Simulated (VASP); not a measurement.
Set up this calculation in VASP 6.6.1, as the native input.

```yaml
Task: single point
Functional: r2SCAN
Potentials_or_basis: VASP PAW PBE potentials, release 64 (Ru_pv, Te)
Cutoff: 520 eV
k_mesh: 10 × 10 × 10
Occupations: gaussian, width 0.05 eV
Spin: no spin polarisation
Dipole_correction: no
Further_INCAR_settings: ALGO = Normal; EDIFF = 1e-06; NBANDS = 17
```

The system is TeRu.

```xyz
2
Lattice="0.0000 2.9254 2.9254 2.9254 0.0000 2.9254 2.9254 2.9254 0.0000" Properties=species:S:1:pos:R:3 pbc="T T T"
Ru    0.0000    0.0000    0.0200
Te    1.4627    1.4627    1.4627
```

This cell differs from its parent crystal: atom 1 (Ru) moved 0.02 Å along z.

One way to write it, as run:

POSCAR

```
TeRu
1.0
    0.0000000000      2.9254422799      2.9254422799
    2.9254422799      0.0000000000      2.9254422799
    2.9254422799      2.9254422799      0.0000000000
Ru Te
1 1
Direct
    0.0034182866      0.0034182866     -0.0034182866
    0.2500000000      0.2500000000      0.2500000000
```

INCAR.step1

```
PREC = Accurate
ENCUT = 520
ISMEAR = 0
SIGMA = 0.05
LREAL = False
LASPH = True
NELM = 100
NBANDS = 17
GGA = PE
ALGO = Normal
EDIFF = 1E-4
LWAVE = True
LCHARG = False
```

INCAR.step2

```
PREC = Accurate
ENCUT = 520
EDIFF = 1E-6
ISMEAR = 0
SIGMA = 0.05
LREAL = False
LASPH = True
NELM = 100
ALGO = Normal
ISIF = 2
LWAVE = False
LCHARG = False
METAGGA = R2SCAN
LMIXTAU = True
NBANDS = 17
ISTART = 1
```

KPOINTS

```
Automatic mesh
0
Gamma
  10 10 10
```

Potentials or basis: VASP PAW PBE potentials, release 64 (Ru_pv, Te).

Launch:

```sh
$ cat potpaw_PBE.64/Ru_pv/POTCAR potpaw_PBE.64/Te/POTCAR > POTCAR
$ cp INCAR.step1 INCAR
$ mpirun -np 1 vasp_std > vasp.out
$ cp INCAR.step2 INCAR
$ mpirun -np 1 vasp_std > vasp.out
```

It gave:

- Pressure: -0.1 GPa
- Largest force: 0.256 eV/Å
- Band gap on the k mesh: zero (bands 10 and 11 overlap by 3.85 eV)

Caveat: the cell differs from its parent crystal (atom 1 (Ru) moved 0.02 Å along z); the PAW data sets were made with another functional, which shifts forces and pressure a little; spin-orbit coupling is left out, which moves the levels of the heavy elements.

It took 4.1 min on 1 thread of Intel(R) Xeon(R) Platinum 8488C (Sapphire Rapids), on a shared host, peak memory 0.29 GiB.
